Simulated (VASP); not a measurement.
Input of a VASP 6.6.1 run:

The input INCAR:

```
SYSTEM = La2Ta
PREC = Accurate ; ENCUT = 500
EDIFF = 1E-6 ; ISMEAR = 0
SIGMA = 0.1 ; LREAL = .False.
LASPH = .True. ; NELM = 200
ALGO = Normal ; ISIF = 2
LWAVE = .False. ; LCHARG = .False.
GGA = PE ; NBANDS = 24
GGA_COMPAT = .False. ; LMAXMIX = 6
```

Contents of KPOINTS:

```
Automatic mesh
0
Gamma
  6 6 6
  0 0 0
```

File POSCAR:

```
La2Ta
1.0
   -1.9941253575      1.9941253575      5.4132098048
    1.9941253575     -1.9941253575      5.4132098048
    1.9941253575      1.9941253575     -5.4132098048
La Ta
2 1
Direct
    0.1472228136      0.1472228136      0.0000000000
    0.8527771864      0.8527771864      0.0000000000
    0.5000000000      0.5000000000      0.0000000000
```

Potentials or basis: VASP PAW PBE potentials, release 64 (La, Ta_pv).

The run is started by

```bash
$ cat potpaw_PBE.64/La/POTCAR potpaw_PBE.64/Ta_pv/POTCAR > POTCAR
$ mpirun -np 1 vasp_std > vasp.out
```

Task: Estimate the band gap on the k mesh.

Result: Zero (an odd number of electrons rules out a gap without spin polarisation).

Task: Predict the largest force.

Result: 0.009 eV/Å.

Task: Predict the pressure.

Result: -0.3 GPa.

Stress tensor (GPa, compression positive):
```
-0.67  0.00  0.00
 0.00 -0.67  0.00
 0.00  0.00  0.39
```

Caveat: spin-orbit coupling is left out, which moves the levels of the heavy elements.

Run time: the PBE single point behind this (3 atoms in its input) took 2.3 min (wall time) on one MPI rank of Intel Xeon (Emerald Rapids). The host was shared, so the time is rough.
